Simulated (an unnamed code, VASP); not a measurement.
**NaAl2 in VASP and in the unnamed code**

The input POSCAR:

```
NaAl2
1.0
    0.0000000000      3.1224510000      3.1224510000
    3.1224510000      0.0000000000      3.1224510000
    3.1224510000      3.1224510000      0.0000000000
Na Al
1 2
Direct
    0.0000000000      0.0000000000      0.0000000000
    0.2500000000      0.2500000000      0.2500000000
    0.7500000000      0.7500000000      0.7500000000
```

INCAR.step1

```
SYSTEM = NaAl2
  PREC = Accurate
  ENCUT = 550
  ISMEAR = -1
  SIGMA = 0.054
  LREAL = .FALSE.
  LASPH = .TRUE.
  NELM = 120
  NBANDS = 14
  GGA = PE
  ALGO = Normal
  EDIFF = 1E-5
  LWAVE = .TRUE.
  LCHARG = .FALSE.
  GGA_COMPAT = .FALSE.
```

INCAR.step2

```
SYSTEM = NaAl2
  PREC = Accurate
  ENCUT = 550
  EDIFF = 1E-6
  ISMEAR = -1
  SIGMA = 0.054
  LREAL = .FALSE.
  LASPH = .TRUE.
  NELM = 120
  ALGO = Normal
  ISIF = 2
  LWAVE = .FALSE.
  LCHARG = .FALSE.
  METAGGA = R2SCAN
  LMIXTAU = .TRUE.
  NBANDS = 14
  ISTART = 1
  GGA_COMPAT = .FALSE.
```

KPOINTS

```
Automatic mesh
0
G
  9 9 9
  0 0 0
```

Input for the unnamed code:

```yaml
crystal:
  lattice:
    - [0.0, 3.122451, 3.122451]
    - [3.122451, 0.0, 3.122451]
    - [3.122451, 3.122451, 0.0]
  atoms:
    - { symbol: Na, position: [0.0, 0.0, 0.0] }
    - { symbol: Al, position: [0.25, 0.25, 0.25] }
    - { symbol: Al, position: [0.75, 0.75, 0.75] }
  symmetry: { tolerance: 0.0003 }
kpoints:
  mp_grid: { grid: [9, 9, 9], shift: [0, 0, 0] }
  band_path:
    path:
      - [0.0, 0.0, 0.0]
      - [0.5, 0.0, 0.5]
      - [0.625, 0.25, 0.625]
      - [0.375, 0.375, 0.75]
      - [0.0, 0.0, 0.0]
      - [0.5, 0.5, 0.5]
      - [0.5, 0.25, 0.75]
      - [0.5, 0.0, 0.5]
    npoints: 8
magnetization:
  spin_polarized: false
scf:
  occupations: { method: fermi_dirac, width: 0.054 }
  lower_state_search: "off"
  max_iter: 200
hamiltonian:
  pseudopotentials: { kind: paw }
  xc: r2scan
basis:
  ecutwfc: 500
  fft_grid_basis: typed
output:
  forces: true
  stress: true
  eigenvalues: true
  bader: true
  populations: true
  elf: true
  write_potential: true
  volumetric_format: npy
  dos:
    e_range: [-12, 8]
    de: 0.05
    projected: { site_lists: { Al: [Al], Na: [Na] } }
checkpoint:
  read: saved_state
```

Alike in both runs: task single point; functional r2SCAN; k mesh 9 × 9 × 9; occupations fermi-dirac, width 0.054 eV; no spin polarisation.

```csv
,VASP,unnamed code
version,VASP 6.6.1,unnamed code
potentials or method,"VASP PAW PBE potentials, release 64 (Na_pv, Al)",PAW plane waves
plane-wave cutoff (eV),550,500
valence electrons in the cell,13,15
```

```tsv
	VASP	unnamed code	unnamed code less VASP
pressure (GPa)	7.7	7.9	+0.17
```

VASP's potentials were made for PBE, not for r2SCAN. VASP's potentials hold 13 valence electrons a cell and the unnamed code's 15, so a difference there can come from the potentials and not from the codes.
